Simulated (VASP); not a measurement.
# WBr (Pm-3m) in VASP: single point with PBE

Aim: the single point of WBr with PBE.

Program: VASP 6.6.1. These are calculated values, not measurements. Logs are shortened: lines on timing, memory, paths and dates and some standing lists are left out, and cuts for length are marked.

## (1) The cell of the first run

Symmetry: Pm-3m, No. 221, cubic system. Conventional cell: a = 3.703 Å, b = 3.703 Å, c = 3.703 Å, α = 90.00°, β = 90.00°, γ = 90.00°. W (site symmetry m-3m) has 8 Br at 3.21 Å and 6 W at 3.70 Å within 4.2 Å. Br (site symmetry m-3m) has 8 W at 3.21 Å and 6 Br at 3.70 Å within 4.2 Å.

## (2) Single point, PBE

Input file POSCAR:

```
WBr
1.0
    3.7030620000      0.0000000000      0.0000000000
    0.0000000000      3.7030620000      0.0000000000
    0.0000000000      0.0000000000      3.7030620000
W Br
1 1
Direct
    0.0000000000      0.0000000000      0.0000000000
    0.5000000000      0.5000000000      0.5000000000
```

Input file INCAR.step1:

```
SYSTEM = WBr
PREC     = Accurate       ! precision mode
ENCUT    = 400            ! plane-wave cutoff, eV
EDIFF    = 1E-6           ! SCF threshold, eV
ISMEAR   = -1             ! smearing method
SIGMA    = 0.1499         ! smearing width, eV
LREAL    = .False.        ! projectors in reciprocal space
LASPH    = .True.         ! aspherical terms in the spheres
NELM     = 120            ! most SCF steps
ALGO     = Normal         ! electronic algorithm
ISIF     = 2              ! what is computed and relaxed
LWAVE    = .False.        ! write WAVECAR
LCHARG   = .True.         ! write CHGCAR
LMAXMIX  = 4              ! l up to which the mixer works
GGA      = PE             ! functional
NBANDS   = 18             ! bands
GGA_COMPAT= .False.      
NEDOS    = 2001           ! points of the DOS
LORBIT   = 11             ! projections on sites
```

Input file KPOINTS.step1:

```
Automatic mesh
0
Gamma
  9 9 9
  0 0 0
```

Input file INCAR.step2:

```
SYSTEM = WBr
PREC     = Accurate       ! precision mode
ENCUT    = 400            ! plane-wave cutoff, eV
EDIFF    = 1E-6           ! SCF threshold, eV
ISMEAR   = -5             ! smearing method
SIGMA    = 0.1499         ! smearing width, eV
LREAL    = .False.        ! projectors in reciprocal space
LASPH    = .True.         ! aspherical terms in the spheres
NELM     = 120            ! most SCF steps
ALGO     = Normal         ! electronic algorithm
ISIF     = 2              ! what is computed and relaxed
LWAVE    = .False.        ! write WAVECAR
LCHARG   = .False.        ! write CHGCAR
LMAXMIX  = 4              ! l up to which the mixer works
GGA      = PE             ! functional
LORBIT   = 11             ! projections on sites
NBANDS   = 18             ! bands
NEDOS    = 2001           ! points of the DOS
ICHARG   = 11             ! starting density
GGA_COMPAT= .False.
```

Input file KPOINTS.step2:

```
Automatic mesh
0
Gamma
  14 14 14
  0 0 0
```

Potentials or basis: VASP PAW PBE potentials, release 64 (W_sv, Br).

On the command line:

```bash
cat potpaw_PBE.64/W_sv/POTCAR potpaw_PBE.64/Br/POTCAR > POTCAR
cp INCAR.step1 INCAR
cp KPOINTS.step1 KPOINTS
mpirun -np 1 vasp_std > vasp.out
cp INCAR.step2 INCAR
cp KPOINTS.step2 KPOINTS
mpirun -np 1 vasp_std > vasp.out
```

OUTCAR:

```text
SYSTEM = WBr
   PREC = Accurate
   ENCUT = 400
   EDIFF = 1E-6
   ISMEAR = -5
   LREAL = .False.
   LASPH = .True.
   NELM = 120
   ISIF = 2
   GGA = PE
   LORBIT = 11
   ICHARG = 11

 ion  position               nearest neighbor table
   1  0.000  0.000  0.000-
   2  0.500  0.500  0.500-

  LATTYP: Found a simple cubic cell.
 ALAT       =     3.7030620000

  Lattice vectors:

 A1 = (   3.7030620000,   0.0000000000,   0.0000000000)
 A2 = (   0.0000000000,   3.7030620000,   0.0000000000)
 A3 = (   0.0000000000,   0.0000000000,   3.7030620000)

Analysis of symmetry for initial positions (statically):
=====================================================================
 Subroutine PRICEL returns:
 Original cell was already a primitive cell.

 Routine SETGRP: Setting up the symmetry group for a
 simple cubic supercell.

 Subroutine GETGRP returns: Found 48 space group operations
 (whereof 48 operations were pure point group operations)
 out of a pool of 48 trial point group operations.

The static configuration has the point symmetry O_h .

Analysis of symmetry for dynamics (positions and initial velocities):
=====================================================================
 Subroutine PRICEL returns:
 Original cell was already a primitive cell.

 Routine SETGRP: Setting up the symmetry group for a
 simple cubic supercell.

 Subroutine GETGRP returns: Found 48 space group operations
 (whereof 48 operations were pure point group operations)
 out of a pool of 48 trial point group operations.

The dynamic configuration has the point symmetry O_h .

 Subroutine INISYM returns: Found 48 space group operations
 (whereof 48 operations are pure point group operations),
 and found     1 'primitive' translations

----------------------------------------------------------------------------------------

                                     Primitive cell

  volume of cell :      50.7789

  direct lattice vectors                    reciprocal lattice vectors
     3.703062000  0.000000000  0.000000000     0.270046788  0.000000000  0.000000000
     0.000000000  3.703062000  0.000000000     0.000000000  0.270046788  0.000000000
     0.000000000  0.000000000  3.703062000     0.000000000  0.000000000  0.270046788

  length of vectors
     3.703062000  3.703062000  3.703062000     0.270046788  0.270046788  0.270046788

  position of ions in fractional coordinates (direct lattice)
     0.000000000  0.000000000  0.000000000
     0.500000000  0.500000000  0.500000000

  ion indices of the primitive-cell ions
   primitive index   ion index
                 1           1
                 2           2

----------------------------------------------------------------------------------------

 KPOINTS: Automatic mesh

Automatic generation of k-mesh.
 Grid dimensions read from file:
 generate k-points for:   14   14   14

 Generating k-lattice:

  Cartesian coordinates                     Fractional coordinates (reciprocal lattice)
     0.019289056  0.000000000  0.000000000     0.071428571  0.000000000  0.000000000
     0.000000000  0.019289056  0.000000000     0.000000000  0.071428571  0.000000000
     0.000000000  0.000000000  0.019289056     0.000000000  0.000000000  0.071428571

  Length of vectors
     0.019289056  0.019289056  0.019289056

  Shift w.r.t. Gamma in fractional coordinates (k-lattice)
     0.000000000  0.000000000  0.000000000

 TETIRR: Found   1360 inequivalent tetrahedra from    16464

 Subroutine IBZKPT returns following result:
 ===========================================

 Found    120 irreducible k-points:

 Following reciprocal coordinates:
            Coordinates               Weight
  0.000000  0.000000  0.000000      1.000000
  0.071429  0.000000  0.000000      6.000000
  0.142857  0.000000  0.000000      6.000000
  0.214286  0.000000  0.000000      6.000000
  0.285714  0.000000  0.000000      6.000000
  0.357143  0.000000  0.000000      6.000000
[... 16 lines left out ...]
  0.285714  0.214286  0.000000     24.000000
  0.357143  0.214286  0.000000     24.000000
 [... further k-points ...]
   k-points           NKPTS =    120   k-points in BZ     NKDIM =    120   number of bands    NBANDS=     18
   number of dos      NEDOS =   2001   number of ions     NIONS =      2
   total plane-waves  NPLWV =  13824
   dimension x,y,z NGX =    24 NGY =   24 NGZ =   24
   dimension x,y,z NGXF=    48 NGYF=   48 NGZF=   48
   ions per type =               1   1
   NGX,Y,Z   is equivalent  to a cutoff of  10.77, 10.77, 10.77 a.u.
   NGXF,Y,Z  is equivalent  to a cutoff of  21.55, 21.55, 21.55 a.u.
 SYSTEM =  WBr
   PREC   = accura    normal or accurate (medium, high low for compatibility)
   ISTART =      0    job   : 0-new  1-cont  2-samecut
   ICHARG =     11    charge: 1-file 2-atom 10-const
   ISPIN  =      1    spin polarized calculation?
   LNONCOLLINEAR =      F non collinear calculations
   LSORBIT =      F    spin-orbit coupling
   LASPH  =      T    aspherical Exc in radial PAW
   ENCUT  =  400.0 eV  29.40 Ry    5.42 a.u.   6.04  6.04  6.04*2*pi/ulx,y,z
   NELM   =    120;   NELMIN=  2; NELMDL=  0     # of ELM steps
   EDIFF  = 0.1E-05   stopping-criterion for ELM
   LREAL  =      F    real-space projection
   EDIFFG = 0.1E-04   stopping-criterion for IOM
   NSW    =      0    number of steps for IOM
   IBRION =     -1    ionic relax: 0-MD 1-quasi-New 2-CG
   NFREE  =      0    steps in history (QN), initial steepest desc. (CG)
   ISIF   =      2    stress and relaxation
   ISYM   =      2    0-nonsym 1-usesym 2-fastsym
   POTIM  = 0.5000    time-step for ionic-motion
   TEBEG  =    0.0;   TEEND  =   0.0 temperature during run
   PSTRESS=    0.0 pullay stress
   NELECT =      21.0000    total number of electrons
   NUPDOWN=      -1.0000    fix difference up-down
   EMIN   =  10.00;   EMAX   =-10.00  energy-range for DOS
   EFERMI =   0.00;   METHOD = LEGACY
   ISMEAR =    -5;   SIGMA  =   0.15  broadening in eV -4-tet -1-fermi 0-gaus
   EFERMI_NEDOS =   21; number of points for ismear=-14 and -15
   IALGO  =     38    algorithm
   IMIX   =      4    mixing-type and parameters
     AMIX     =   0.40;   BMIX     =  1.00
     AMIX_MAG =   1.60;   BMIX_MAG =  1.00
  volume/ion in A,a.u.               =      25.39       171.34
  Fermi-wavevector in a.u.,A,eV,Ry     =   1.219702  2.304902 20.241008  1.487672
  Thomas-Fermi vector in A             =   2.354945
   LORBIT       =     11    0 simple, 1 ext, 2 COOP (PROOUT), +10 PAW based schemes
   GGA     = PE    functional components
   LHFCALC =     F    Hartree Fock is set to
   AEXX    =    0.0000 exact exchange contribution
   IVDW    =     0    specifies the selected vdW correction
   LEPSILON=     F    determine dielectric tensor
   LRPA    =     F    only Hartree local field effects (RPA)
 non-spin polarized calculation
 Fermi weights with tetrahedron method with Bloechl corrections
  energy-cutoff  :      400.00
  volume of cell :       50.78
 maximum number of plane-waves:       942

 number of electron      21.0000003 magnetization

 Free energy of the ion-electron system (eV)
  ---------------------------------------------------
  ext. energy  EPLUGINS =         0.00000000
  ---------------------------------------------------
  free energy    TOTEN  =        -9.60895399 eV

  energy without entropy =       -9.60895399  energy(sigma->0) =       -9.60895399

 E-fermi :   5.2381     XC(G=0): -10.3598

 val. band max:        5.2826338259   @ k =   0.5000   0.2143   0.0000
 cond. band min:       5.1977286798   @ k =   0.5000   0.1429   0.1429
 fundamental gap:     -0.0849051461
 Fermi energy:         5.2380757836

 k-point     1 :       0.0000    0.0000    0.0000
  band No.  band energies     occupation
      1     -69.4094      2.00000
      2     -33.5057      2.00000
      3     -33.5057      2.00000
      4     -33.5057      2.00000
      5     -11.5470      2.00000
      6       1.5814      2.00000
[... 10 lines left out ...]
     17      15.8249      0.00000
     18      15.8249      0.00000

 k-point     2 :       0.0714    0.0000    0.0000
  band No.  band energies     occupation
      1     -69.4093      2.00000
      2     -33.5074      2.00000
      3     -33.5056      2.00000
      4     -33.5056      2.00000
      5     -11.5299      2.00000
      6       1.1335      2.00000
[... 10 lines left out ...]
     17      15.5011      0.00000
     18      15.5365      0.00000

 k-point     3 :       0.1429    0.0000    0.0000
  band No.  band energies     occupation
      1     -69.4092      2.00000
      2     -33.5120      2.00000
      3     -33.5052      2.00000
      4     -33.5052      2.00000
      5     -11.4815      2.00000
      6       0.3963      2.00000
[... 10 lines left out ...]
     17      14.7701      0.00000
     18      14.7705      0.00000

 k-point     4 :       0.2143    0.0000    0.0000
  band No.  band energies     occupation
      1     -69.4091      2.00000
      2     -33.5187      2.00000
      3     -33.5047      2.00000
      4     -33.5047      2.00000
      5     -11.4096      2.00000
      6      -0.3152      2.00000
[... 375 lines left out ...]
      4     -33.5037      2.00000
      5     -11.2936      2.00000
      6      -0.3921      2.00000
[... 10 lines left out ...]
     17      12.9906      0.00000
     18      13.6747      0.00000

 k-point    23 :       0.2857    0.2143    0.0000
  band No.  band energies     occupation
      1     -69.4087      2.00000
      2     -33.5249      2.00000
      3     -33.5169      2.00000
      4     -33.5031      2.00000
      5     -11.2244      2.00000
      6      -0.6944      2.00000
[... 10 lines left out ...]
     17      12.9322      0.00000
     18      13.5238      0.00000

 k-point    24 :       0.3571    0.2143    0.0000
  band No.  band energies     occupation
      1     -69.4085      2.00000
      2     -33.5315      2.00000
      3     -33.5163      2.00000
      4     -33.5026      2.00000
      5     -11.1601      2.00000
      6      -1.0300      2.00000
[... 10 lines left out ...]
     17      12.7736      0.00000
     18      13.4049      0.00000

 [... further k-points ...]

------------------------ aborting loop because EDIFF is reached ----------------------------------------

  FORCE on cell =-STRESS in cart. coord.  units (eV):
  Direction    XX          YY          ZZ          XY          YZ          ZX
  --------------------------------------------------------------------------------------
  -------------------------------------------------------------------------------------
  Total       -6.6963181     -6.6963181     -6.6963181      0.0000000      0.0000000     -0.0000000
  in kB     -211.2825875   -211.2825875   -211.2825875      0.0000000      0.0000000     -0.0000000
  external PRESSURE =    -211.2825875 kB  Pullay stress =       0.0000000 kB

 VOLUME and BASIS-vectors are now :
 -----------------------------------------------------------------------------
  energy-cutoff  :      400.00
  volume of cell :       50.78
      direct lattice vectors                 reciprocal lattice vectors
     3.703062000  0.000000000  0.000000000     0.270046788  0.000000000  0.000000000
     0.000000000  3.703062000  0.000000000     0.000000000  0.270046788  0.000000000
     0.000000000  0.000000000  3.703062000     0.000000000  0.000000000  0.270046788

 POSITION                                       TOTAL-FORCE (eV/Angst)
 -----------------------------------------------------------------------------------
      0.00000      0.00000      0.00000         0.000000      0.000000      0.000000
      1.85153      1.85153      1.85153         0.000000      0.000000      0.000000
 -----------------------------------------------------------------------------------
    total drift:                                0.000000      0.000000     -0.000000

  FREE ENERGIE OF THE ION-ELECTRON SYSTEM (eV)
  ---------------------------------------------------
  free  energy   TOTEN  =        -9.6089539924 eV

  energy  without entropy=       -9.6089539924  energy(sigma->0) =       -9.60895399

 total charge

# of ion       s       p       d       tot
------------------------------------------
    1        2.292   6.025   3.178  11.495
    2        1.660   2.964   0.057   4.681
--------------------------------------------------
tot          3.952   8.989   3.235  16.176
```

It took 37 s on 1 thread of Intel Xeon Platinum 8259CL at 2.50GHz (Skylake/Cascade Lake), shared host; peak memory 0.19 GiB.

What came out:

- Valence electrons inside the program's atomic spheres: W 11.49; Br 4.68

Caveat: spin-orbit coupling is left out, which moves the levels of the heavy elements; an odd number of electrons without spin polarisation forces a metal; a magnetic or distorted state may lie lower.
